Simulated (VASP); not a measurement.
**CdTe: single point with PBE**

CdTe:

```
Cd Te
1.0
     4.66368    0.00000    0.00000
    -2.33184    4.03887    0.00000
     0.00000    0.00000   10.58501
Cd Te
3 3
Direct
  0.00000 0.49996 0.66667
  0.50004 0.50004 0.00000
  0.49996 0.00000 0.33333
  0.00000 0.49999 0.16667
  0.50001 0.50001 0.50000
  0.49999 0.00000 0.83333
```

```json
{"Program": "VASP 6.6.1", "Task": "single point", "Functional": "PBE", "Potentials or basis": "VASP PAW PBE potentials, release 64 (Cd, Te)", "Cutoff": "500 eV", "k mesh": "12 × 12 × 4", "Occupations": "gaussian, width 0.1 eV", "Spin": "no spin polarisation"}
```

```yaml
Pressure: -1.0 GPa
Band_gap_on_the_k_mesh: zero (bands 27 and 28 overlap by 0.03 eV)
```

Stress tensor (GPa, compression positive):
```
-0.94  0.00  0.00
 0.00 -0.94  0.00
 0.00  0.00 -1.06
```

Levels at points of the mesh, in eV from the Fermi level:
| k point | band 24 | band 25 | band 26 | band 27 | band 28 | band 29 | band 30 | band 31 |
| --- | --- | --- | --- | --- | --- | --- | --- | --- |
| (0.00, 0.00, 0.00) | -0.57 | -0.57 | -0.42 | -0.15 | -0.11 | 2.35 | 2.35 | 3.91 |
| (0.50, 0.00, 0.00) | -1.49 | -1.31 | -1.07 | -1.00 | 1.58 | 1.66 | 2.27 | 2.99 |
| (0.00, 0.00, 0.50) | -0.60 | -0.49 | -0.49 | -0.08 | 1.54 | 1.54 | 2.55 | 3.31 |
| (0.50, 0.00, 0.50) | -1.47 | -1.42 | -1.18 | -0.95 | 1.14 | 2.18 | 2.66 | 3.02 |

Wall time 15 min on 1 thread of Oxide Virtual Turin-like Processor, on a shared host, peak memory 0.53 GiB.

Caveat: semilocal functionals underestimate gaps, and a narrow one can read as zero; spin-orbit coupling is left out, which moves the levels of the heavy elements.
